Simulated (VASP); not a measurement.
**Sb: single point with PBE**

Sb:

```
Sb
1.0
     2.15060    1.24165    3.74400
    -2.15060    1.24165    3.74400
     0.00000   -2.48330    3.74400
Sb
2
Cartesian
  -0.2121 -0.2121 2.6242
  0.0000 0.0000 8.6078
```

This cell differs from its parent crystal: atom 1 (Sb) moved by (-0.300, +0.000) A along [1 1 0] and z.

| Quantity | Value |
| --- | --- |
| Program | VASP 6.6.1 |
| Task | single point |
| Functional | PBE |
| Potentials or basis | VASP PAW PBE potentials, release 64 (Sb) |
| Cutoff | 520 eV |
| k mesh | 12 × 12 × 12 |
| Occupations | gaussian, width 0.15 eV |
| Spin | no spin polarisation |

| Item | Value |
| --- | --- |
| Pressure | 4.7 GPa |
| Largest force | 1.233 eV/Å |
| Band gap on the k mesh | zero (bands 5 and 6 overlap by 0.64 eV) |

Forces in eV/Å, atoms in the order of the input:
```
Sb   0.450  0.789  0.833
Sb  -0.450 -0.789 -0.833
```

Stress tensor (GPa, compression positive):
```
 3.56 -0.60  1.71
-0.60  6.89  3.00
 1.71  3.00  3.79
```

Levels at points of the mesh, in eV from the Fermi level:
```
           k point  band 2  band 3  band 4  band 5  band 6  band 7  band 8  band 9
(0.00, 0.00, 0.00)   -4.56   -2.19   -1.94   -1.21    1.87    2.15    3.37    4.91
(0.50, 0.00, 0.00)   -8.63   -2.19   -1.46   -0.90   -0.48    0.84    0.87    7.23
(0.00, 0.50, 0.00)   -9.80   -2.06   -1.86   -0.29    0.02    0.52    1.23    7.65
(0.00, 0.00, 0.50)   -9.76   -2.23   -1.70   -0.34    0.02    0.81    0.98    7.85
(0.50, 0.50, 0.00)   -8.61   -4.82   -3.89   -3.38    1.66    5.37    5.46    7.47
(0.50, 0.00, 0.50)   -8.08   -5.16   -3.85   -3.30    1.32    5.59    5.67    7.17
(0.00, 0.50, 0.50)   -7.30   -5.69   -3.75   -3.33    1.10    5.27    6.21    6.84
(0.50, 0.50, 0.50)   -8.92   -2.02   -0.71   -0.30   -0.22    1.16    1.37    7.05
```

It took 7.9 min on 1 thread of Intel Xeon 8259CL, with other jobs on the host, peak memory 0.63 GiB.

Caveat: the cell differs from its parent crystal (atom 1 (Sb) moved by (-0.300, +0.000) A along [1 1 0] and z); the cell stands under pressure; spin-orbit coupling is left out, which moves the levels of the heavy elements; forces of over 1 eV/Å act on the atoms, so gaps and moduli don't describe the material at rest.
